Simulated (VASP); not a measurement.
Input of a VASP 6.6.1 run:

The input POSCAR:

```
Na
1.0
   -2.1118449397      2.1118449397      2.1118449397
    2.1118449397     -2.1118449397      2.1118449397
    2.1118449397      2.1118449397     -2.1118449397
Na
1
Direct
    0.0000000000      0.0000000000      0.0000000000
```

File INCAR.step1:

```
SYSTEM = Na
PREC = Accurate
ENCUT = 550
ISMEAR = -1
SIGMA = 0.1
LREAL = .False.
LASPH = .True.
NELM = 120
GGA = PE
ALGO = Normal
EDIFF = 1E-5
LWAVE = .True.
LCHARG = .False.
GGA_COMPAT = .False.
IBRION = 2
ISIF = 3
EDIFFG = -0.005
NELMIN = 4
NSW = 100
```

The input INCAR.step2:

```
SYSTEM = Na
PREC = Accurate
ENCUT = 550
EDIFF = 1E-7
ISMEAR = -1
SIGMA = 0.1
LREAL = .False.
LASPH = .True.
NELM = 120
ALGO = Normal
ISIF = 3
LWAVE = .False.
LCHARG = .False.
METAGGA = R2SCAN
LMIXTAU = .True.
IBRION = 2
NSW = 100
EDIFFG = -0.002
PSTRESS = 70.0
ISTART = 1
GGA_COMPAT = .False.
NELMIN = 4
```

Contents of KPOINTS:

```
Automatic mesh
0
Gamma
  18 18 18
  0 0 0
```

Potentials or basis: VASP PAW PBE potentials, release 64 (Na_pv).

Launch:

```bash
$ cat potpaw_PBE.64/Na_pv/POTCAR > POTCAR
$ cp INCAR.step1 INCAR
$ mpirun -np 1 vasp_std > vasp.out
$ cp INCAR.step2 INCAR
$ mpirun -np 1 vasp_std > vasp.out
```

(1) What does it give for the relaxed volume?

(2) Estimate the relaxed cell.

(3) Estimate the band gap on the k mesh.

(4) Estimate the space group after relaxing (to 0.1 Å).

Answers

(1) 24.68 Å³/atom.

(2) a = 3.177 Å, b = 3.177 Å, c = 3.177 Å, α = 109.47°, β = 109.47°, γ = 109.47°.

(3) zero (an odd number of electrons rules out a gap without spin polarisation).

(4) Im-3m (No. 229).

Caveat: the cell is relaxed towards a set pressure, so the run minimises the enthalpy, not the energy; the volume moved by over 15 % at a fixed basis, so the end points are rough; the PAW data sets were made with another functional, which shifts forces and pressure a little.

Run time: the r2SCAN cell relaxation behind this took 25 min of wall time on one MPI rank of virtual AMD Turin. The host was shared with other jobs, which can slow a run.
